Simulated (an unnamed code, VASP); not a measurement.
# Two plane-wave programs on SiBr5

File INCAR:

```
SYSTEM = SiBr5
  PREC = Accurate
  ENCUT = 600
  EDIFF = 1E-6
  ISMEAR = 0
  SIGMA = 0.1
  LREAL = .FALSE.
  LASPH = .TRUE.
  NELM = 80
  ALGO = Normal
  ISIF = 3
  LWAVE = .FALSE.
  LCHARG = .FALSE.
  GGA = PE
  IBRION = 2
  NSW = 90
  EDIFFG = -0.04
```

The input KPOINTS:

```
regular mesh
0
G
  3 3 4
  0 0 0
```

Contents of POSCAR:

```
SiBr5
1.0
    6.8747874800      0.0000000000      0.0000000000
   -3.4373937400      5.9537406000      0.0000000000
    0.0000000000      0.0000000000      6.0827250300
Si Br
1 5
Direct
    0.0000000000      0.0000000000      0.5000000000
    0.0000000000      0.6075096100      0.0000000000
    0.6075096100      0.0000000000      0.0000000000
    0.3924903900      0.3924903900      0.0000000000
    0.6666666700      0.3333333300      0.5000000000
    0.3333333300      0.6666666700      0.5000000000
```

Input for the unnamed code:

```yaml
crystal:
  lattice:
    - [6.87478748, 0.0, 0.0]
    - [-3.43739374, 5.9537406, 0.0]
    - [0.0, 0.0, 6.08272503]
  atoms:
    - { symbol: Si, position: [0.0, 0.0, 0.5] }
    - { symbol: Br, position: [0.0, 0.60750961, 0.0] }
    - { symbol: Br, position: [0.60750961, 0.0, 0.0] }
    - { symbol: Br, position: [0.39249039, 0.39249039, 0.0] }
    - { symbol: Br, position: [0.66666667, 0.33333333, 0.5] }
    - { symbol: Br, position: [0.33333333, 0.66666667, 0.5] }
basis:
  ecutwfc: 420
kpoints:
  mp_grid: { grid: [3, 3, 4] }
hamiltonian:
  xc: pbe
scf:
  occupations: { method: gaussian, width: 0.1 }
  lower_state_search: "off"
output:
  forces: true
  stress: true
  eigenvalues: true
relax:
  adjacent_minimum: "off"
  f_tol: 0.04
  max_steps: 70
  cell: { stress_tol: 0.4 }
```

Change from the starting cell: species swapped into the CaMg5 type (P-62m, No. 189).

Alike in both runs: task relaxation of cell and atoms; functional PBE; k mesh 3 × 3 × 4; occupations gaussian, width 0.1 eV; no spin polarisation.

|  | VASP | unnamed code |
| --- | --- | --- |
| version | VASP 6.6.1 | unnamed code |
| potentials or method | VASP PAW PBE potentials, release 64 (Si, Br) | scalar-relativistic, plane waves, PAW |
| plane-wave cutoff (eV) | 600 | 420 |
| valence electrons in the cell | 39 | 39 |

|  | VASP | unnamed code | unnamed code less VASP |
| --- | --- | --- | --- |
| gap on the k mesh at the Fermi level, each at its own relaxed structure (eV) | none | none | - |
| relaxed volume (Å³/atom) | 28.53 | 28.45 | -0.082 |
| relaxed length of the cell vector where the two differ most in proportion (Å) | 7.158 | 7.125 | -0.0324 |

A gap of «none» marks a metal or a gap that the smearing closes.

Noted on VASP's run: the volume moved by over 15 %.

Time and hardware:

|  | unnamed code | VASP |
| --- | --- | --- |
| wall time | 139 s | not given |
| run on | 1 thread | 1 core |
| processor | Intel Xeon at 2.5 GHz (Skylake/Cascade Lake) | Intel Xeon 6975P-C (Granite Rapids) |
| launch command | `dft run input.yaml --threads 1 --pin off --max-ram 2560MiB --backend cpu --events-out ev --progress --plain --runs-dir out` | `mpirun -np 1 vasp_std > vasp.out` |

Each run was timed once on a shared host, so it is rough. The unnamed code's time covers its whole relaxation, of 12 steps. The unnamed code was a development build.
